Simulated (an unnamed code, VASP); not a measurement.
**One calculation of Se, two programs**

Contents of INCAR:

```
ALGO = Normal ; EDIFF = 1E-6
EDIFFG = -0.01 ; ENCUT = 600
GGA = PE ; IBRION = 2
ISIF = 3 ; ISMEAR = -1
LASPH = T ; LCHARG = F
LREAL = F ; LWAVE = F
NELM = 100 ; NSW = 80
PREC = Accurate ; SIGMA = 0.1
```

File KPOINTS:

```
k-points
0
Gamma
  9 9 9
```

Contents of POSCAR:

```
Se
1.0
    0.0000000000      3.0878327507      3.0878327507
    3.0878327507      0.0000000000      3.0878327507
    3.0878327507      3.0878327507      0.0000000000
Se
2
Direct
    0.1250000000      0.1250000000      0.1250000000
    0.8750000000      0.8750000000      0.8750000000
```

Input for the unnamed code:

```yaml
crystal:
  lattice:
    - [0.0, 3.0878327507, 3.0878327507]
    - [3.0878327507, 0.0, 3.0878327507]
    - [3.0878327507, 3.0878327507, 0.0]
  atoms:
    - { symbol: Se, position: [0.125, 0.125, 0.125] }
    - { symbol: Se, position: [0.875, 0.875, 0.875] }
hamiltonian:
  xc: pbe
  pseudopotentials:
    kind: paw
    paw:
      Se: "pseudopotentials/Se.paw"
basis:
  ecutwfc: 420
  fft_grid_basis: typed
kpoints:
  mp_grid: { grid: [9, 9, 9], shift: [0, 0, 0] }
magnetization:
  spin_polarized: false
scf:
  occupations: { method: fermi_dirac, width: 0.1 }
relax:
  max_steps: 60
  f_tol: 0.01
  cell: {}
output:
  write_density: true
  write_potential: true
  elf: true
  volumetric_format: npy
```

Alike in both runs: task relaxation of cell and atoms; functional PBE; k mesh 9 × 9 × 9; occupations fermi-dirac, width 0.1 eV; no spin polarisation.

|  | VASP | unnamed code |
| --- | --- | --- |
| version | VASP 6.6.1 | unnamed code |
| potentials or method | VASP PAW PBE potentials, release 64 (Se) | plane waves (420 eV) with PAW, scalar-relativistic |
| plane-wave cutoff (eV) | 600 | 420 |
| valence electrons in the cell | 12 | 32 |

|  | VASP | unnamed code | unnamed code less VASP |
| --- | --- | --- | --- |
| relaxed volume (Å³/atom) | 31.77 | 31.77 | -0.003 |
| relaxed length of the cell vector where the two differ most in proportion (Å) | 4.479 | 4.479 | -0.0001 |

VASP's potentials hold 12 valence electrons a cell and the unnamed code's 32, so a difference there can come from the potentials and not from the codes.

Run times:

|  | unnamed code | VASP |
| --- | --- | --- |
| wall time | 18 s | not given |
| run on | 1 thread | 1 core |
| processor | Intel Xeon Platinum 8259CL (Skylake/Cascade Lake) | Intel Xeon 8259CL |
| launch command | `dft run input.yaml --threads 1 --pin off --max-ram 3584MiB --backend cpu --events-out ev --progress --plain --runs-dir out` | `mpirun -np 1 vasp_std > vasp.out` |

Each run was timed once on a shared host, so it is rough. The unnamed code's time covers its whole relaxation, of 5 steps. The unnamed code was a development build. These times show the scale of the cost.
